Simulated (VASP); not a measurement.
Input of a VASP 6.6.1 run:

The input INCAR:

```
SYSTEM = AlGaN2
  PREC = Accurate
  ENCUT = 520
  EDIFF = 1E-6
  ISMEAR = 0
  SIGMA = 0.05
  LREAL = .FALSE.
  LASPH = .TRUE.
  NELM = 80
  ALGO = Normal
  ISIF = 2
  LWAVE = .FALSE.
  LCHARG = .FALSE.
  GGA = CA
  IBRION = 2
  NSW = 50
  EDIFFG = -0.01
```

KPOINTS

```
Automatic mesh
0
G
  8 8 6
  0 0 0
```

File POSCAR:

```
AlGaN2
1.0
    3.2945726927      0.0000000000      0.0000000000
    0.0000000000      3.2945726927      0.0000000000
    0.0000000000      0.0000000000      4.2331964528
Al Ga N
1 1 2
Direct
    0.5000000000      0.5000000000      0.5000000000
    0.0000000000      0.0000000000      0.0000000000
    0.5000000000      0.0000000000      0.7400738390
    0.0000000000      0.5000000000      0.2599261610
```

Potentials or basis: VASP PAW LDA potentials, release 64 (Al, Ga_d, N).

Command:

```console
$ cat potpaw_LDA.64/Al/POTCAR potpaw_LDA.64/Ga_d/POTCAR potpaw_LDA.64/N/POTCAR > POTCAR
$ mpirun -np 1 vasp_std > vasp.out
```

Q: Predict the energy gained by relaxing.

A: 0.3 meV/atom.

Q: What does it give for the band gap on the k mesh?

A: 2.44 eV.

Step by step:
```tsv
step	energy change (eV)	largest force (eV/Å)	pressure (GPa)
1	0.0000	0.1497	-13.53
2	-0.0012	0.0089	-13.56
```

Run time: the LDA relaxation behind this (4 atoms in its input) needed 32 s of wall time on one MPI rank of Intel Xeon 6975P-C (Granite Rapids). The host was shared, so the time is rough.
